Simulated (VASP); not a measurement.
Write the native input for VASP 6.6.1 that does the following.

```
Task                    : single point
Functional              : PBEsol
Potentials or basis     : VASP PAW PBE potentials, release 64 (In_d, Sb)
Cutoff                  : 520 eV
k mesh                  : 12 × 12 × 12
Occupations             : fermi-dirac, width 0.1 eV
Spin                    : no spin polarisation
Dipole correction       : no
k mesh for the DOS      : 18 × 18 × 18
Occupations for the DOS : tetrahedron
Further INCAR settings  : ALGO = Normal; EDIFF = 1e-06; NBANDS = 16
```

The system is InSb (rocksalt type).

```
In Sb
1.0
     0.00000    2.70496    2.70496
     2.70496    0.00000    2.70496
     2.70496    2.70496    0.00000
In Sb
1 1
Direct
  0.00000 0.00000 0.00000
  0.50000 0.50000 0.50000
```

The input as run:

POSCAR

```
InSb
1.0
    0.0000000000      2.7049612799      2.7049612799
    2.7049612799      0.0000000000      2.7049612799
    2.7049612799      2.7049612799      0.0000000000
In Sb
1 1
Direct
    0.0000000000      0.0000000000      0.0000000000
    0.5000000000      0.5000000000      0.5000000000
```

INCAR.step1

```
ALGO = Normal
EDIFF = 1E-6
ENCUT = 520
GGA = PS
ISIF = 2
ISMEAR = -1
LASPH = T
LCHARG = T
LREAL = F
LWAVE = F
NBANDS = 16
NELM = 100
PREC = Accurate
SIGMA = 0.1
```

KPOINTS.step1

```
k-points
0
Gamma
  12 12 12
```

INCAR.step2

```
ALGO = Normal
EDIFF = 1E-6
ENCUT = 520
GGA = PS
ICHARG = 11
ISIF = 2
ISMEAR = -5
LASPH = T
LCHARG = F
LORBIT = 11
LREAL = F
LWAVE = F
NBANDS = 16
NEDOS = 2001
NELM = 100
PREC = Accurate
SIGMA = 0.1
```

KPOINTS.step2

```
k-points
0
Gamma
  18 18 18
```

Potentials or basis: VASP PAW PBE potentials, release 64 (In_d, Sb).

Run with:

```bash
$ cat potpaw_PBE.64/In_d/POTCAR potpaw_PBE.64/Sb/POTCAR > POTCAR
$ cp INCAR.step1 INCAR
$ cp KPOINTS.step1 KPOINTS
$ mpirun -np 1 vasp_std > vasp.out
$ cp INCAR.step2 INCAR
$ cp KPOINTS.step2 KPOINTS
$ mpirun -np 1 vasp_std > vasp.out
```

Results of the run:

| Item | Value |
| --- | --- |
| Valence electrons inside the program's atomic spheres | In 11.80; Sb 2.68 |

It took 2.4 min on 1 thread of Intel(R) Xeon(R) Platinum 8375C CPU @ 2.90GHz (Ice Lake), with other jobs on the host, peak memory 0.25 GiB.
